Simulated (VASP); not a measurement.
# Al2Si in VASP: single point with PBE

Aim: the single point of Al2Si with PBE.

All numbers are computed with VASP 6.6.1; they aren't measurements. Logs are shortened: lines on timing, memory, paths and dates and some standing lists are left out, and cuts for length are marked.

### 1 The cell of the first run

The cell holds a slab with vacuum, 3 atoms: a = 2.857 Å, b = 4.041 Å, c = 18.858 Å, α = 90.00°, β = 90.00°, γ = 90.00°.

### 2 Single point, PBE

INCAR reads:

```
SYSTEM = Al2Si
PREC     = Accurate       ! precision mode
ENCUT    = 400            ! plane-wave cutoff, eV
EDIFF    = 1E-6           ! SCF threshold, eV
ISMEAR   = -1             ! smearing method
SIGMA    = 0.08           ! smearing width, eV
LREAL    = .FALSE.        ! projectors in reciprocal space
LASPH    = .TRUE.         ! aspherical terms in the spheres
NELM     = 120            ! most SCF steps
ALGO     = Normal         ! electronic algorithm
ISIF     = 2              ! what is computed and relaxed
LWAVE    = .FALSE.        ! write WAVECAR
LCHARG   = .FALSE.        ! write CHGCAR
LDIPOL   = .TRUE.       
IDIPOL   = 3            
DIPOL    = 0.5 0.5 0.500
GGA      = PE             ! functional
NBANDS   = 12             ! bands
GGA_COMPAT= .FALSE.      
NELMDL   = -8
```

KPOINTS reads:

```
regular mesh
0
G
  13 9 1
  0 0 0
```

POSCAR reads:

```
Al2Si
1.0
    2.8574853682      0.0000000000      0.0000000000
    0.0000000000      4.0410945620      0.0000000000
    0.0000000000      0.0000000000     18.8575000000
Si Al
1 2
Direct
    0.0000000000      0.0000000000      0.4245342840
    0.5000000000      0.5000000000      0.4999999959
    0.0000000000      0.0000000000      0.5754657201
```

Potentials or basis: VASP PAW PBE potentials, release 64 (Si, Al).

Started as:

```console
$ cat potpaw_PBE.64/Si/POTCAR potpaw_PBE.64/Al/POTCAR > POTCAR
$ mpirun -np 1 vasp_std > vasp.out
```

OUTCAR:

```text
SYSTEM = Al2Si
   PREC = Accurate
   ENCUT = 400
   EDIFF = 1E-6
   ISMEAR = -1
   LREAL = .FALSE.
   LASPH = .TRUE.
   NELM = 120
   ISIF = 2
   GGA = PE
   NELMDL = -8

 ion  position               nearest neighbor table
   1  0.000  0.000  0.425-   3 2.85   2 2.85   2 2.85   2 2.85   2 2.85
   2  0.500  0.500  0.500-   1 2.85   1 2.85   1 2.85   1 2.85   3 2.85   3 2.85   3 2.85   3 2.85

   3  0.000  0.000  0.575-   1 2.85   2 2.85   2 2.85   2 2.85   2 2.85

  LATTYP: Found a simple orthorhombic cell.
 ALAT       =     2.8574853682
 B/A-ratio  =     1.4142135624
 C/A-ratio  =     6.5993338793

  Lattice vectors:

 A1 = (   2.8574853682,   0.0000000000,   0.0000000000)
 A2 = (   0.0000000000,   4.0410945620,   0.0000000000)
 A3 = (   0.0000000000,   0.0000000000,  18.8575000000)

Analysis of symmetry for initial positions (statically):
=====================================================================
 Subroutine PRICEL returns:
 Original cell was already a primitive cell.

 Routine SETGRP: Setting up the symmetry group for a
 simple orthorhombic supercell.

 Subroutine GETGRP returns: Found  4 space group operations
 (whereof  4 operations were pure point group operations)
 out of a pool of  8 trial point group operations.

The static configuration has the point symmetry C_2v.

Analysis of symmetry for dynamics (positions and initial velocities):
=====================================================================
 Subroutine PRICEL returns:
 Original cell was already a primitive cell.

 Routine SETGRP: Setting up the symmetry group for a
 simple orthorhombic supercell.

 Subroutine GETGRP returns: Found  4 space group operations
 (whereof  4 operations were pure point group operations)
 out of a pool of  8 trial point group operations.

The dynamic configuration has the point symmetry C_2v.

 Subroutine INISYM returns: Found  4 space group operations
 (whereof  4 operations are pure point group operations),
 and found     1 'primitive' translations

----------------------------------------------------------------------------------------

                                     Primitive cell

  volume of cell :     217.7545

  direct lattice vectors                    reciprocal lattice vectors
     2.857485368  0.000000000  0.000000000     0.349958047  0.000000000  0.000000000
     0.000000000  4.041094562  0.000000000     0.000000000  0.247457708  0.000000000
     0.000000000  0.000000000 18.857500000     0.000000000  0.000000000  0.053029299

  length of vectors
     2.857485368  4.041094562 18.857500000     0.349958047  0.247457708  0.053029299

  position of ions in fractional coordinates (direct lattice)
     0.000000000  0.000000000  0.424534284
     0.500000000  0.500000000  0.499999996
     0.000000000  0.000000000  0.575465720

  ion indices of the primitive-cell ions
   primitive index   ion index
                 1           1
                 2           2
                 3           3

----------------------------------------------------------------------------------------

 KPOINTS: regular mesh

Automatic generation of k-mesh.
 Grid dimensions read from file:
 generate k-points for:   13    9    1

 Generating k-lattice:

  Cartesian coordinates                     Fractional coordinates (reciprocal lattice)
     0.026919850  0.000000000  0.000000000     0.076923077  0.000000000  0.000000000
     0.000000000  0.027495301  0.000000000     0.000000000  0.111111111  0.000000000
     0.000000000  0.000000000  0.053029299     0.000000000  0.000000000  1.000000000

  Length of vectors
     0.026919850  0.027495301  0.053029299

  Shift w.r.t. Gamma in fractional coordinates (k-lattice)
     0.000000000  0.000000000  0.000000000

 Subroutine IBZKPT returns following result:
 ===========================================

 Found     35 irreducible k-points:

 Following reciprocal coordinates:
            Coordinates               Weight
  0.000000  0.000000  0.000000      1.000000
  0.076923  0.000000  0.000000      2.000000
  0.153846  0.000000  0.000000      2.000000
  0.230769  0.000000  0.000000      2.000000
  0.307692  0.000000  0.000000      2.000000
  0.384615  0.000000  0.000000      2.000000
[... 16 lines left out ...]
  0.076923  0.333333  0.000000      4.000000
  0.153846  0.333333  0.000000      4.000000
 [... further k-points ...]
   k-points           NKPTS =     35   k-points in BZ     NKDIM =     35   number of bands    NBANDS=     12
   number of dos      NEDOS =    301   number of ions     NIONS =      3
   total plane-waves  NPLWV =  70560
   dimension x,y,z NGX =    20 NGY =   28 NGZ =  126
   dimension x,y,z NGXF=    40 NGYF=   56 NGZF=  252
   ions per type =               1   2
   NGX,Y,Z   is equivalent  to a cutoff of  11.64, 11.52, 11.11 a.u.
   NGXF,Y,Z  is equivalent  to a cutoff of  23.27, 23.04, 22.22 a.u.
 SYSTEM =  Al2Si
   PREC   = accura    normal or accurate (medium, high low for compatibility)
   ISTART =      0    job   : 0-new  1-cont  2-samecut
   ICHARG =      2    charge: 1-file 2-atom 10-const
   ISPIN  =      1    spin polarized calculation?
   LNONCOLLINEAR =      F non collinear calculations
   LSORBIT =      F    spin-orbit coupling
   LASPH  =      T    aspherical Exc in radial PAW
   ENCUT  =  400.0 eV  29.40 Ry    5.42 a.u.   4.66  6.59 30.75*2*pi/ulx,y,z
   NELM   =    120;   NELMIN=  2; NELMDL= -8     # of ELM steps
   EDIFF  = 0.1E-05   stopping-criterion for ELM
   LREAL  =      F    real-space projection
   EDIFFG = 0.1E-04   stopping-criterion for IOM
   NSW    =      0    number of steps for IOM
   IBRION =     -1    ionic relax: 0-MD 1-quasi-New 2-CG
   NFREE  =      0    steps in history (QN), initial steepest desc. (CG)
   ISIF   =      2    stress and relaxation
   ISYM   =      2    0-nonsym 1-usesym 2-fastsym
   POTIM  = 0.5000    time-step for ionic-motion
   TEBEG  =    0.0;   TEEND  =   0.0 temperature during run
   PSTRESS=    0.0 pullay stress
   NELECT =      10.0000    total number of electrons
   NUPDOWN=      -1.0000    fix difference up-down
   EMIN   =  10.00;   EMAX   =-10.00  energy-range for DOS
   EFERMI =   0.00;   METHOD = LEGACY
   ISMEAR =    -1;   SIGMA  =   0.08  broadening in eV -4-tet -1-fermi 0-gaus
   EFERMI_NEDOS =   21; number of points for ismear=-14 and -15
   IALGO  =     38    algorithm
   IMIX   =      4    mixing-type and parameters
     AMIX     =   0.40;   BMIX     =  1.00
     AMIX_MAG =   1.60;   BMIX_MAG =  1.00
  volume/ion in A,a.u.               =      72.58       489.83
  Fermi-wavevector in a.u.,A,eV,Ry     =   0.586254  1.107859  4.676237  0.343694
  Thomas-Fermi vector in A             =   1.632664
   LORBIT       =      0    0 simple, 1 ext, 2 COOP (PROOUT), +10 PAW based schemes
   GGA     = PE    functional components
   LHFCALC =     F    Hartree Fock is set to
   AEXX    =    0.0000 exact exchange contribution
   IVDW    =     0    specifies the selected vdW correction
   LEPSILON=     F    determine dielectric tensor
   LRPA    =     F    only Hartree local field effects (RPA)
 non-spin polarized calculation
  energy-cutoff  :      400.00
  volume of cell :      217.75
 maximum number of plane-waves:      3992
 NGX is ok and might be reduce to    20
   NGX =  9   NGY = 13   NGZ = 61

 number of electron      10.0000000 magnetization

 dipolmoment           0.000000      0.000000     -0.041843 electrons x Angstroem

 Free energy of the ion-electron system (eV)
  ---------------------------------------------------
  ext. energy  EPLUGINS =         0.00000000
  ---------------------------------------------------
  free energy    TOTEN  =       -11.22851156 eV

  energy without entropy =      -11.19868933  energy(sigma->0) =      -11.21360044

 E-fermi :  -1.4200     XC(G=0):  -3.4037

 val. band max:       -1.4780761595   @ k =   0.2308   0.0000   0.0000
 cond. band min:      -1.3939816404   @ k =   0.3846   0.0000   0.0000
 fundamental gap:      0.0840945191
 Fermi energy:        -1.4199945314

 k-point     1 :       0.0000    0.0000    0.0000
  band No.  band energies     occupation
      1     -11.8392      2.00000
      2      -8.3582      2.00000
      3      -4.2747      2.00000
      4      -3.4772      2.00000
      5      -1.7467      1.96686
      6      -0.5618      0.00004
      7      -0.1035      0.00000
      8       2.0883      0.00000
      9       2.3290      0.00000
     10       3.3448      0.00000
     11       3.4512      0.00000
     12       4.2488      0.00000

 k-point     2 :       0.0769    0.0000    0.0000
  band No.  band energies     occupation
      1     -11.7346      2.00000
      2      -8.2539      2.00000
      3      -4.1747      2.00000
      4      -3.3805      2.00000
      5      -1.6464      1.88855
      6      -0.4647      0.00001
      7      -0.0087      0.00000
      8       2.1606      0.00000
      9       2.4042      0.00000
     10       2.7211      0.00000
     11       3.4705      0.00000
     12       3.5835      0.00000

 k-point     3 :       0.1538    0.0000    0.0000
  band No.  band energies     occupation
      1     -11.4215      2.00000
      2      -7.9419      2.00000
      3      -3.8771      2.00000
      4      -3.0911      2.00000
      5      -1.3483      0.57942
      6      -0.1782      0.00000
      7       0.2744      0.00000
      8       0.5475      0.00000
      9       2.4316      0.00000
     10       2.7696      0.00000
     11       3.5415      0.00000
     12       3.8979      0.00000
[... 286 lines left out ...]
 k-point    23 :       0.0769    0.3333    0.0000
  band No.  band energies     occupation
      1     -10.9030      2.00000
      2      -7.8782      2.00000
      3      -6.9617      2.00000
      4      -3.6339      2.00000
      5      -3.2645      2.00000
      6       0.4637      0.00000
      7       1.2486      0.00000
      8       3.1944      0.00000
      9       3.4802      0.00000
     10       4.0233      0.00000
     11       4.0727      0.00000
     12       4.5796      0.00000

 k-point    24 :       0.1538    0.3333    0.0000
  band No.  band energies     occupation
      1     -10.5931      2.00000
      2      -7.5678      2.00000
      3      -6.6511      2.00000
      4      -3.3376      2.00000
      5      -2.9729      2.00000
      6       0.7336      0.00000
      7       1.2592      0.00000
      8       1.5430      0.00000
      9       3.6703      0.00000
     10       4.1082      0.00000
     11       4.3190      0.00000
     12       4.4010      0.00000

 [... further k-points ...]

------------------------ aborting loop because EDIFF is reached ----------------------------------------

 vacuum level on the upper side and lower side of the slab       (xc-potential included)        -0.341         0.229

  FORCE on cell =-STRESS in cart. coord.  units (eV):
  Direction    XX          YY          ZZ          XY          YZ          ZX
  --------------------------------------------------------------------------------------
  -------------------------------------------------------------------------------------
  Total       -3.8538094     -2.6219565     -1.3426358      0.0000000      0.0000000      0.0000000
  in kB      -28.3552626    -19.2916299     -9.8787424      0.0000000      0.0000000      0.0000000
  external PRESSURE =     -19.1752116 kB  Pullay stress =       0.0000000 kB

 VOLUME and BASIS-vectors are now :
 -----------------------------------------------------------------------------
  energy-cutoff  :      400.00
  volume of cell :      217.75
      direct lattice vectors                 reciprocal lattice vectors
     2.857485368  0.000000000  0.000000000     0.349958047  0.000000000  0.000000000
     0.000000000  4.041094562  0.000000000     0.000000000  0.247457708  0.000000000
     0.000000000  0.000000000 18.857500000     0.000000000  0.000000000  0.053029299

 POSITION                                       TOTAL-FORCE (eV/Angst)
 -----------------------------------------------------------------------------------
      0.00000      0.00000      8.00566         0.000000      0.000000      0.669876
      1.42874      2.02055      9.42875         0.000000      0.000000     -0.399754
      0.00000      0.00000     10.85184         0.000000      0.000000     -0.270122
 -----------------------------------------------------------------------------------
    total drift:                               -0.000000     -0.000000      0.000035

  FREE ENERGIE OF THE ION-ELECTRON SYSTEM (eV)
  ---------------------------------------------------
  free  energy   TOTEN  =       -11.2285115561 eV

  energy  without entropy=      -11.1986893315  energy(sigma->0) =      -11.21360044

 vacuum level on the upper side and lower side of the slab         2.522         3.176
```

Run time: 93 s. Hardware: 1 thread of Intel Xeon (Emerald Rapids), shared host; peak memory 0.27 GiB.

What came out:

```yaml
Free_energy: -11.2285 eV
Largest_force: 0.670 eV/Å
Band_gap_on_the_k_mesh: zero (bands 5 and 6 overlap by 1.24 eV)
```

Forces on the atoms (eV/Å):
```
Si   0.000  0.000  0.670
Al   0.000  0.000 -0.400
Al   0.000  0.000 -0.270
```

The gap in the log of VASP goes by the Fermi energy; the results here count the filled bands.